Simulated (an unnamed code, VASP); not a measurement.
# Two plane-wave programs on Si

File INCAR:

```
SYSTEM = Si
PREC     = Accurate       ! precision mode
ENCUT    = 520            ! plane-wave cutoff, eV
EDIFF    = 1E-6           ! SCF threshold, eV
ISMEAR   = 0              ! smearing method
SIGMA    = 0.05           ! smearing width, eV
LREAL    = .FALSE.        ! projectors in reciprocal space
LASPH    = .TRUE.         ! aspherical terms in the spheres
NELM     = 60             ! most SCF steps
ALGO     = Fast           ! electronic algorithm
ISIF     = 2              ! what is computed and relaxed
LWAVE    = .FALSE.        ! write WAVECAR
LCHARG   = .FALSE.        ! write CHGCAR
GGA      = PS             ! functional
NBANDS   = 36             ! bands
```

File KPOINTS:

```
regular mesh
0
G
  6 9 3
  0 0 0
```

File POSCAR:

```
Si
1.0
    5.4328540087      0.0000000000      0.0000000000
    0.0000000000      2.7164270044     -2.7164270044
    0.6791067511      9.1679411397      7.1306208864
Si
12
Direct
    0.4687520833     -0.0937437500      0.2499833333
   -0.0520812500      0.3437562500      0.4166500000
    0.4270854167     -0.2187437500      0.5833166667
   -0.0937479167      0.2187562500      0.7499833333
    0.3854187500     -0.3437437500      0.9166500000
   -0.0104145833      0.4687562500      0.0833166667
    0.6979187500     -0.1562437500      0.4166500000
    0.1770854167      0.2812562500      0.5833166667
    0.6562520833     -0.2812437500      0.7499833333
    0.1354187500      0.1562562500      0.9166500000
    0.7395854167     -0.0312437500      0.0833166667
    0.2187520833      0.4062562500      0.2499833333
```

Input for the unnamed code:

```yaml
crystal:
  lattice:
    - [5.4328540087, 0.0, 0.0]
    - [0.0, 2.7164270044, -2.7164270044]
    - [0.6791067511, 9.1679411397, 7.1306208864]
  atoms:
    - { symbol: Si, position: [0.4687520833, -0.09374375, 0.2499833333] }
    - { symbol: Si, position: [-0.05208125, 0.34375625, 0.41665] }
    - { symbol: Si, position: [0.4270854167, -0.21874375, 0.5833166667] }
    - { symbol: Si, position: [-0.0937479167, 0.21875625, 0.7499833333] }
    - { symbol: Si, position: [0.38541875, -0.34374375, 0.91665] }
    - { symbol: Si, position: [-0.0104145833, 0.46875625, 0.0833166667] }
    - { symbol: Si, position: [0.69791875, -0.15624375, 0.41665] }
    - { symbol: Si, position: [0.1770854167, 0.28125625, 0.5833166667] }
    - { symbol: Si, position: [0.6562520833, -0.28124375, 0.7499833333] }
    - { symbol: Si, position: [0.13541875, 0.15625625, 0.91665] }
    - { symbol: Si, position: [0.7395854167, -0.03124375, 0.0833166667] }
    - { symbol: Si, position: [0.2187520833, 0.40625625, 0.2499833333] }
basis:
  ecutwfc: 420
kpoints:
  mp_grid: { grid: [6, 9, 3] }
hamiltonian:
  xc: pbesol
  pseudopotentials: { kind: paw, paw: { folder: soft_1 } }
scf:
  occupations: { method: gaussian, width: 0.05 }
output:
  forces: true
  stress: true
  eigenvalues: true
  write_density: true
  write_potential: true
  elf: true
  volumetric_format: npy
```

Alike in both runs: task single point; functional PBEsol; k mesh 6 × 9 × 3; occupations gaussian, width 0.05 eV; no spin polarisation.

|  | VASP | unnamed code |
| --- | --- | --- |
| version | VASP 6.6.1 | unnamed code |
| potentials or method | VASP PAW PBE potentials, release 64 (Si) | scalar-relativistic, plane waves, PAW |
| plane-wave cutoff (eV) | 520 | 420 |
| valence electrons in the cell | 48 | 48 |

The unnamed code gave:

- gap on the k mesh at the Fermi level (eV): none
- pressure (GPa): -1.0
- traceless stress, the component that is largest in VASP (GPa): -3.50
- rms of the force components (eV/Å): 0.308

Which values does VASP return?

gap on the k mesh at the Fermi level (eV): none; pressure (GPa): -0.8; traceless stress, the component that is largest in VASP (GPa): -3.49; rms of the force components (eV/Å): 0.309.

VASP's potentials were made for PBE, not for PBEsol, and the unnamed code warns of the same on its side. Atom by atom the forces differ by 0.004 eV/Å (rms over components). A gap of «none» marks a metal or a gap that the smearing closes.

Run times:

- unnamed code: 56 s of wall time on 2 threads of an Arm Neoverse N1, started by `dft run input.yaml --threads 2 --pin off --max-ram 4096MiB --backend cpu --events-out ev --progress --plain --runs-dir out`.

Each time is that of a single run on a shared host, so it is rough. A time includes anything else that the run computed. The unnamed code was a development build. These times show the scale of the cost.
